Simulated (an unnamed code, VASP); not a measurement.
## Cd3SeS2 in VASP and in the unnamed code

INCAR

```
SYSTEM = Cd3SeS2
ALGO = Normal
EDIFF = 1E-7
EDIFFG = -0.04
ENCUT = 600
GGA = PE
IBRION = 2
ISIF = 3
ISMEAR = 0
LASPH = .TRUE.
LCHARG = .FALSE.
LREAL = .FALSE.
LWAVE = .FALSE.
NELM = 80
NSW = 90
PREC = Accurate
SIGMA = 0.1
```

The input KPOINTS:

```
k-points
0
G
  4 4 2
  0 0 0
```

File POSCAR:

```
Cd3SeS2
1.0
    3.8287165800      0.0000000000      0.0000000000
    0.0000000000      3.8287165800      0.0000000000
    0.0000000000      0.0000000000     12.1236835100
Cd Se S
3 1 2
Direct
    0.5000000000      0.5000000000      0.1787200000
    0.5000000000      0.5000000000      0.5000000000
    0.5000000000      0.5000000000      0.8212800000
    0.0000000000      0.0000000000      0.0000000000
    0.0000000000      0.0000000000      0.3334420000
    0.0000000000      0.0000000000      0.6665580000
```

Input for the unnamed code:

```yaml
crystal:
  lattice:
    - [3.82871658, 0.0, 0.0]
    - [0.0, 3.82871658, 0.0]
    - [0.0, 0.0, 12.12368351]
  atoms:
    - { symbol: Cd, position: [0.5, 0.5, 0.17872] }
    - { symbol: Cd, position: [0.5, 0.5, 0.5] }
    - { symbol: Cd, position: [0.5, 0.5, 0.82128] }
    - { symbol: Se, position: [0.0, 0.0, 0.0] }
    - { symbol: S, position: [0.0, 0.0, 0.333442] }
    - { symbol: S, position: [0.0, 0.0, 0.666558] }
basis:
  ecutwfc: 420
kpoints:
  mp_grid: { grid: [4, 4, 2] }
hamiltonian:
  xc: pbe
scf:
  occupations: { method: gaussian, width: 0.1 }
  lower_state_search: "off"
output:
  forces: true
  stress: true
  eigenvalues: true
relax:
  adjacent_minimum: "off"
  f_tol: 0.04
  max_steps: 70
  cell: { stress_tol: 0.4 }
```

Change from the starting cell: species swapped into the Pr3MgAl2 type (P4/mmm, No. 123).

Alike in both runs: task relaxation of cell and atoms; functional PBE; k mesh 4 × 4 × 2; occupations gaussian, width 0.1 eV; no spin polarisation.

|  | VASP | unnamed code |
| --- | --- | --- |
| version | VASP 6.6.1 | unnamed code |
| potentials or method | VASP PAW PBE potentials, release 64 (Cd, Se, S), cutoff 600 eV | scalar-relativistic, plane waves, PAW |
| valence electrons in the cell | 54 | 88 |

|  | VASP | unnamed code | unnamed code less VASP |
| --- | --- | --- | --- |
| gap on the k mesh at the Fermi level, each at its own relaxed structure (eV) | none | none | - |
| relaxed volume (Å³/atom) | 20.89 | 20.84 | -0.051 |
| relaxed cell length with the largest relative difference (Å) | 3.404 | 3.398 | -0.0053 |

A gap of «none» marks a metal or a gap that the smearing closes. VASP's potentials hold 54 valence electrons a cell and the unnamed code's 88, so a difference there can come from the potentials and not from the codes.

The k mesh is coarse, so the values compare programs but aren't converged. Noted on VASP's run: the volume moved by over 15 %.

How long it took:

|  | VASP | unnamed code |
| --- | --- | --- |
| wall time | not given | 57 s |
| run on | 1 core | 1 thread |
| processor | Intel Xeon Platinum 8259CL (Skylake/Cascade Lake) | Intel Xeon at 2.7 GHz |
| launch command | `mpirun -np 1 vasp_std > vasp.out` | `dft run input.yaml --threads 1 --pin off --max-ram 2560MiB --backend cpu --events-out ev --progress --plain --runs-dir out` |

Each run was timed once on a shared host, so it is rough. The unnamed code's time covers its whole relaxation, of 8 steps. The unnamed code was a development build.
